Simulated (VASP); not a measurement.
# Pd (Fm-3m) in VASP: single point with LDA

Aim: the single point of Pd with LDA.

All numbers are computed with VASP 6.6.1; they aren't measurements. Logs are shortened: lines on timing, memory, paths and dates and some standing lists are left out, and cuts for length are marked.

### 1 The cell of the first run

The structure is cubic, space group Fm-3m (No. 225). The conventional cell has a = 3.839 Å, b = 3.839 Å, c = 3.839 Å, α = 90.00°, β = 90.00°, γ = 90.00°. Within 3.6 Å of Pd (site symmetry m-3m) lie 12 Pd at 2.71 Å.

### 2 Single point, LDA

INCAR

```
PREC = Accurate
ENCUT = 520
EDIFF = 1E-7
ISMEAR = 0
SIGMA = 0.1
LREAL = F
LASPH = T
NELM = 100
ALGO = Normal
ISIF = 2
LWAVE = F
LCHARG = F
GGA = CA
NBANDS = 11
```

KPOINTS

```
regular mesh
0
Gamma
  15 15 15
```

POSCAR

```
Pd
1.0
    2.7146126376      0.0000000000      0.0000000000
   -1.3573063188      2.3509235056      0.0000000000
    1.3573063188      0.7836411685      2.2164719372
Pd
1
Direct
    0.0000000000      0.0000000000      0.0000000000
```

Potentials or basis: VASP PAW LDA potentials, release 64 (Pd).

On the command line:

```console
> cat potpaw_LDA.64/Pd/POTCAR > POTCAR
> mpirun -np 1 vasp_std > vasp.out
```

OUTCAR:

```text
PREC = Accurate
   ENCUT = 520
   EDIFF = 1E-7
   ISMEAR = 0
   LREAL = F
   LASPH = T
   NELM = 100
   ISIF = 2
   GGA = CA

 ion  position               nearest neighbor table
   1  0.000  0.000  0.000-

  LATTYP: Found a face centered cubic cell.
 ALAT       =     3.8390420087

  Lattice vectors:

 A1 = (  -2.7146126376,   0.0000000000,   0.0000000000)
 A2 = (  -1.3573063188,   0.7836411685,   2.2164719372)
 A3 = (  -1.3573063188,   2.3509235056,   0.0000000000)

Analysis of symmetry for initial positions (statically):
=====================================================================
 Subroutine PRICEL returns:
 Original cell was already a primitive cell.

 Routine SETGRP: Setting up the symmetry group for a
 face centered cubic supercell.

 Subroutine GETGRP returns: Found 48 space group operations
 (whereof 48 operations were pure point group operations)
 out of a pool of 48 trial point group operations.

The static configuration has the point symmetry O_h .

Analysis of symmetry for dynamics (positions and initial velocities):
=====================================================================
 Subroutine PRICEL returns:
 Original cell was already a primitive cell.

 Routine SETGRP: Setting up the symmetry group for a
 face centered cubic supercell.

 Subroutine GETGRP returns: Found 48 space group operations
 (whereof 48 operations were pure point group operations)
 out of a pool of 48 trial point group operations.

The dynamic configuration has the point symmetry O_h .

 Subroutine INISYM returns: Found 48 space group operations
 (whereof 48 operations are pure point group operations),
 and found     1 'primitive' translations

----------------------------------------------------------------------------------------

                                     Primitive cell

  volume of cell :      14.1452

  direct lattice vectors                    reciprocal lattice vectors
     2.714612638  0.000000000  0.000000000     0.368376683  0.212682377 -0.300778302
    -1.357306319  2.350923506  0.000000000     0.000000000  0.425364755 -0.150389151
     1.357306319  0.783641168  2.216471937     0.000000000  0.000000000  0.451167454

  length of vectors
     2.714612638  2.714612638  2.714612638     0.520963302  0.451167454  0.451167454

  position of ions in fractional coordinates (direct lattice)
     0.000000000  0.000000000  0.000000000

  ion indices of the primitive-cell ions
   primitive index   ion index
                 1           1

----------------------------------------------------------------------------------------

 KPOINTS: regular mesh

Automatic generation of k-mesh.
 Grid dimensions read from file:
 generate k-points for:   15   15   15

 Generating k-lattice:

  Cartesian coordinates                     Fractional coordinates (reciprocal lattice)
     0.024558446  0.014178825 -0.020051887     0.066666667  0.000000000  0.000000000
     0.000000000  0.028357650 -0.010025943     0.000000000  0.066666667  0.000000000
     0.000000000  0.000000000  0.030077830     0.000000000  0.000000000  0.066666667

  Length of vectors
     0.034730887  0.030077830  0.030077830

  Shift w.r.t. Gamma in fractional coordinates (k-lattice)
     0.000000000  0.000000000  0.000000000

 Subroutine IBZKPT returns following result:
 ===========================================

 Found    120 irreducible k-points:

 Following reciprocal coordinates:
            Coordinates               Weight
  0.000000  0.000000  0.000000      1.000000
  0.066667  0.000000  0.000000      6.000000
  0.133333  0.000000  0.000000      6.000000
  0.200000  0.000000  0.000000      6.000000
  0.266667  0.000000  0.000000      6.000000
  0.333333 -0.000000  0.000000      6.000000
[... 16 lines left out ...]
  0.400000  0.133333  0.000000     24.000000
 -0.066667  0.133333 -0.000000     12.000000
 [... further k-points ...]
   k-points           NKPTS =    120   k-points in BZ     NKDIM =    120   number of bands    NBANDS=     11
   number of dos      NEDOS =    301   number of ions     NIONS =      1
   total plane-waves  NPLWV =   8000
   dimension x,y,z NGX =    20 NGY =   20 NGZ =   20
   dimension x,y,z NGXF=    40 NGYF=   40 NGZF=   40
   ions per type =               1
   NGX,Y,Z   is equivalent  to a cutoff of  12.25, 12.25, 12.25 a.u.
   NGXF,Y,Z  is equivalent  to a cutoff of  24.50, 24.50, 24.50 a.u.
 SYSTEM =  unknown system
   PREC   = accura    normal or accurate (medium, high low for compatibility)
   ISTART =      0    job   : 0-new  1-cont  2-samecut
   ICHARG =      2    charge: 1-file 2-atom 10-const
   ISPIN  =      1    spin polarized calculation?
   LNONCOLLINEAR =      F non collinear calculations
   LSORBIT =      F    spin-orbit coupling
   LASPH  =      T    aspherical Exc in radial PAW
   ENCUT  =  520.0 eV  38.22 Ry    6.18 a.u.   5.05  5.05  5.05*2*pi/ulx,y,z
   NELM   =    100;   NELMIN=  2; NELMDL= -5     # of ELM steps
   EDIFF  = 0.1E-06   stopping-criterion for ELM
   LREAL  =      F    real-space projection
   EDIFFG = 0.1E-05   stopping-criterion for IOM
   NSW    =      0    number of steps for IOM
   IBRION =     -1    ionic relax: 0-MD 1-quasi-New 2-CG
   NFREE  =      0    steps in history (QN), initial steepest desc. (CG)
   ISIF   =      2    stress and relaxation
   ISYM   =      2    0-nonsym 1-usesym 2-fastsym
   POTIM  = 0.5000    time-step for ionic-motion
   TEBEG  =    0.0;   TEEND  =   0.0 temperature during run
   PSTRESS=    0.0 pullay stress
   NELECT =      10.0000    total number of electrons
   NUPDOWN=      -1.0000    fix difference up-down
   EMIN   =  10.00;   EMAX   =-10.00  energy-range for DOS
   EFERMI =   0.00;   METHOD = LEGACY
   ISMEAR =     0;   SIGMA  =   0.10  broadening in eV -4-tet -1-fermi 0-gaus
   EFERMI_NEDOS =   21; number of points for ismear=-14 and -15
   IALGO  =     38    algorithm
   IMIX   =      4    mixing-type and parameters
     AMIX     =   0.40;   BMIX     =  1.00
     AMIX_MAG =   1.60;   BMIX_MAG =  1.00
  volume/ion in A,a.u.               =      14.15        95.46
  Fermi-wavevector in a.u.,A,eV,Ry     =   1.458384  2.755947 28.938022  2.126885
  Thomas-Fermi vector in A             =   2.575075
   LORBIT       =      0    0 simple, 1 ext, 2 COOP (PROOUT), +10 PAW based schemes
   GGA     = CA    functional components
   LHFCALC =     F    Hartree Fock is set to
   AEXX    =    0.0000 exact exchange contribution
   IVDW    =     0    specifies the selected vdW correction
   LEPSILON=     F    determine dielectric tensor
   LRPA    =     F    only Hartree local field effects (RPA)
 non-spin polarized calculation
 Gauss-broadening in eV      SIGMA  =   0.10
  energy-cutoff  :      520.00
  volume of cell :       14.15
 maximum number of plane-waves:       390
   NGX =  9   NGY =  9   NGZ =  9

 number of electron      10.0000005 magnetization

 Free energy of the ion-electron system (eV)
  ---------------------------------------------------
  ext. energy  EPLUGINS =         0.00000000
  ---------------------------------------------------
  free energy    TOTEN  =        -6.50623169 eV

  energy without entropy =       -6.49641741  energy(sigma->0) =       -6.50132455

 E-fermi :  10.3209     XC(G=0): -13.7749

 val. band max:       10.3078605922   @ k =   0.0667   0.4000  -0.0000
 cond. band min:      10.3236172243   @ k =   0.4000   0.2000   0.0000
 fundamental gap:      0.0157566321
 Fermi energy:        10.3208719391

 k-point     1 :       0.0000    0.0000    0.0000
  band No.  band energies     occupation
      1       2.7595      2.00000
      2       7.2550      2.00000
      3       7.2550      2.00000
      4       7.2550      2.00000
      5       9.0182      2.00000
      6       9.0182      2.00000
      7      27.4648      0.00000
      8      32.4274      0.00000
      9      32.4274      0.00000
     10      32.4274      0.00000
     11      35.9383      0.00000

 k-point     2 :       0.0667    0.0000    0.0000
  band No.  band energies     occupation
      1       2.9831      2.00000
      2       7.1266      2.00000
      3       7.3597      2.00000
      4       7.3597      2.00000
      5       8.8846      2.00000
      6       9.0686      2.00000
      7      27.7333      0.00000
      8      31.6857      0.00000
      9      32.3334      0.00000
     10      32.3334      0.00000
     11      35.9651      0.00000

 k-point     3 :       0.1333    0.0000    0.0000
  band No.  band energies     occupation
      1       3.6162      2.00000
      2       6.7787      2.00000
      3       7.6690      2.00000
      4       7.6690      2.00000
      5       8.5447      2.00000
      6       9.2136      2.00000
      7      28.4717      0.00000
      8      30.5254      0.00000
      9      31.7530      0.00000
     10      31.7530      0.00000
     11      35.9539      0.00000

 k-point     4 :       0.2000    0.0000    0.0000
  band No.  band energies     occupation
      1       4.4900      2.00000
      2       6.3013      2.00000
      3       8.1642      2.00000
      4       8.1642      2.00000
      5       8.2289      2.00000
      6       9.4328      2.00000
      7      29.5042      0.00000
      8      29.6011      0.00000
      9      30.2707      0.00000
     10      30.2707      0.00000
     11      35.7403      0.00000

 k-point     5 :       0.2667    0.0000    0.0000
  band No.  band energies     occupation
      1       5.1084      2.00000
      2       5.7959      2.00000
      3       8.5090      2.00000
      4       8.8062      2.00000
      5       8.8062      2.00000
      6       9.6933      2.00000
      7      28.2389      0.00000
      8      28.2389      0.00000
      9      28.5840      0.00000
     10      30.6056      0.00000
     11      33.8150      0.00000
[... 211 lines left out ...]
 k-point    21 :       0.2667    0.1333    0.0000
  band No.  band energies     occupation
      1       5.2610      2.00000
      2       5.6632      2.00000
      3       8.2118      2.00000
      4       8.9668      2.00000
      5      10.2460      1.71038
      6      11.3623      0.00000
      7      23.7204      0.00000
      8      26.6588      0.00000
      9      26.8573      0.00000
     10      31.3761      0.00000
     11      35.0280      0.00000

 k-point    22 :       0.3333    0.1333    0.0000
  band No.  band energies     occupation
      1       4.9989      2.00000
      2       5.3184      2.00000
      3       8.9550      2.00000
      4       9.5005      2.00000
      5      10.4540      0.05976
      6      13.2097      0.00000
      7      22.3749      0.00000
      8      24.0598      0.00000
      9      25.3977      0.00000
     10      31.7757      0.00000
     11      34.8472      0.00000

 k-point    23 :       0.4000    0.1333    0.0000
  band No.  band energies     occupation
      1       4.8088      2.00000
      2       5.1405      2.00000
      3       9.4334      2.00000
      4       9.8855      2.00000
      5      10.5038      0.00967
      6      14.8644      0.00000
      7      21.3814      0.00000
      8      22.1497      0.00000
      9      24.6063      0.00000
     10      32.0841      0.00000
     11      34.8704      0.00000

 k-point    24 :      -0.0667    0.1333   -0.0000
  band No.  band energies     occupation
      1       3.1983      2.00000
      2       7.0747      2.00000
      3       7.3979      2.00000
      4       7.4414      2.00000
      5       8.8515      2.00000
      6       9.0498      2.00000
      7      27.9408      0.00000
      8      30.4584      0.00000
      9      32.2460      0.00000
     10      33.3080      0.00000
     11      35.9701      0.00000

 [... further k-points ...]

------------------------ aborting loop because EDIFF is reached ----------------------------------------

  FORCE on cell =-STRESS in cart. coord.  units (eV):
  Direction    XX          YY          ZZ          XY          YZ          ZX
  --------------------------------------------------------------------------------------
  -------------------------------------------------------------------------------------
  Total        0.0136353      0.0136353      0.0136353      0.0000000     -0.0000000      0.0000000
  in kB        1.5444226      1.5444226      1.5444226      0.0000000     -0.0000000      0.0000000
  external PRESSURE =       1.5444226 kB  Pullay stress =       0.0000000 kB

 VOLUME and BASIS-vectors are now :
 -----------------------------------------------------------------------------
  energy-cutoff  :      520.00
  volume of cell :       14.15
      direct lattice vectors                 reciprocal lattice vectors
     2.714612638  0.000000000  0.000000000     0.368376683  0.212682377 -0.300778302
    -1.357306319  2.350923506  0.000000000     0.000000000  0.425364755 -0.150389151
     1.357306319  0.783641168  2.216471937     0.000000000  0.000000000  0.451167454

 POSITION                                       TOTAL-FORCE (eV/Angst)
 -----------------------------------------------------------------------------------
      0.00000      0.00000      0.00000         0.000000     -0.000000      0.000000
 -----------------------------------------------------------------------------------
    total drift:                               -0.000000     -0.000000      0.000000

  FREE ENERGIE OF THE ION-ELECTRON SYSTEM (eV)
  ---------------------------------------------------
  free  energy   TOTEN  =        -6.5062316862 eV

  energy  without entropy=       -6.4964174129  energy(sigma->0) =       -6.50132455
```

It took 6.1 s on 1 thread of Intel Xeon 6975P-C (Granite Rapids), shared host; peak memory 0.13 GiB.

What came out:

```
Free energy            : -6.5062 eV
Pressure               : 0.2 GPa
Band gap on the k mesh : zero (bands 5 and 6 overlap by 1.67 eV)
```
